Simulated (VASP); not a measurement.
Set up this calculation in VASP 6.6.1, as the native input.

```yaml
Task: single point
Functional: PBE
Potentials_or_basis: VASP PAW PBE potentials, release 64 (Y_sv, Ge_d)
Cutoff: 500 eV
k_mesh: 6 × 6 × 3
Occupations: gaussian, width 0.1 eV
Spin: no spin polarisation
Dipole_correction: no
Further_INCAR_settings: ALGO = Normal; EDIFF = 1e-06; NBANDS = 40
```

The structure of Y2Ge3 lies in POSCAR:

```
Y2Ge3
1.0
    4.3924264328      0.0000000000      0.0000000000
   -2.1962132164      3.8039528751      0.0000000000
    0.0000000000      0.0000000000      7.1072950000
Y Ge
2 3
Direct
    0.0000000000      0.0000000000      0.2700710000
    0.0000000000      0.0000000000      0.7299290000
    0.6666666667      0.3333333333      0.0000000000
    0.6666666667      0.3333333333      0.5000000000
    0.3333333333      0.6666666667      0.0000000000
```

These files were run (other wordings do the same):

INCAR

```
SYSTEM = Y2Ge3
ALGO = Normal
EDIFF = 1E-6
ENCUT = 500
GGA = PE
GGA_COMPAT = .False.
ISIF = 2
ISMEAR = 0
LASPH = .True.
LCHARG = .False.
LREAL = .False.
LWAVE = .False.
NBANDS = 40
NELM = 120
PREC = Accurate
SIGMA = 0.1
```

KPOINTS

```
k-points
0
Gamma
  6 6 3
  0 0 0
```

Potentials or basis: VASP PAW PBE potentials, release 64 (Y_sv, Ge_d).

Launch:

```console
$ cat potpaw_PBE.64/Y_sv/POTCAR potpaw_PBE.64/Ge_d/POTCAR > POTCAR
$ mpirun -np 1 vasp_std > vasp.out
```

Results of the run:

| Item | Value |
| --- | --- |
| Pressure | -0.1 GPa |
| Largest force | 0.136 eV/Å |
| Band gap on the k mesh | zero (bands 32 and 33 overlap by 1.03 eV) |

Run time: 69 s on 1 thread of Intel Xeon 8481C, on a shared host, peak memory 0.26 GiB.
